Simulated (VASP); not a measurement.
Write the native input for VASP 6.6.1 that does the following.

| Item | Value |
| --- | --- |
| Task | single point |
| Functional | r2SCAN |
| Potentials or basis | VASP PAW PBE potentials, release 64 (Ac, C) |
| Cutoff | 520 eV |
| k mesh | 10 × 10 × 10 |
| Occupations | gaussian, width 0.05 eV |
| Spin | no spin polarisation |
| Dipole correction | no |
| Further INCAR settings | ALGO = Normal; EDIFF = 1e-06; NBANDS = 14 |

AcC:

```
Ac C
1.0
     0.00000    2.82094    2.82094
     2.82094    0.00000    2.82094
     2.82094    2.82094    0.00000
Ac C
1 1
Cartesian
  2.8209 2.8209 2.8209
  0.0000 0.0000 0.0000
```

These files were run (other wordings do the same):

POSCAR

```
AcC
1.0
    0.0000000000      2.8209385890      2.8209385890
    2.8209385890      0.0000000000      2.8209385890
    2.8209385890      2.8209385890      0.0000000000
Ac C
1 1
Direct
    0.5000000000      0.5000000000      0.5000000000
    0.0000000000      0.0000000000      0.0000000000
```

INCAR.step1

```
SYSTEM = AcC
  PREC = Accurate
  ENCUT = 520
  ISMEAR = 0
  SIGMA = 0.05
  LREAL = .False.
  LASPH = .True.
  NELM = 100
  NBANDS = 14
  GGA = PE
  ALGO = Normal
  EDIFF = 1E-4
  LWAVE = .True.
  LCHARG = .False.
```

INCAR.step2

```
SYSTEM = AcC
  PREC = Accurate
  ENCUT = 520
  EDIFF = 1E-6
  ISMEAR = 0
  SIGMA = 0.05
  LREAL = .False.
  LASPH = .True.
  NELM = 100
  ALGO = Normal
  ISIF = 2
  LWAVE = .False.
  LCHARG = .False.
  METAGGA = R2SCAN
  LMIXTAU = .True.
  NBANDS = 14
  ISTART = 1
```

KPOINTS

```
Automatic mesh
0
Gamma
  10 10 10
  0 0 0
```

Potentials or basis: VASP PAW PBE potentials, release 64 (Ac, C).

The run is started by

```sh
$ cat potpaw_PBE.64/Ac/POTCAR potpaw_PBE.64/C/POTCAR > POTCAR
$ cp INCAR.step1 INCAR
$ mpirun -np 1 vasp_std > vasp.out
$ cp INCAR.step2 INCAR
$ mpirun -np 1 vasp_std > vasp.out
```

Results of the run:

```json
{
  "Pressure": "0.1 GPa",
  "Band gap on the k mesh": "zero (an odd number of electrons rules out a gap without spin polarisation)"
}
```

Caveat: the PAW data sets were made with another functional, which shifts forces and pressure a little; spin-orbit coupling is left out, which moves the levels of the heavy elements; an odd number of electrons without spin polarisation forces a metal; a magnetic or distorted state may lie lower.

Run time: 110 s on 1 thread of Intel(R) Xeon(R) Platinum 8488C (Sapphire Rapids), on a shared host, peak memory 0.2 GiB.
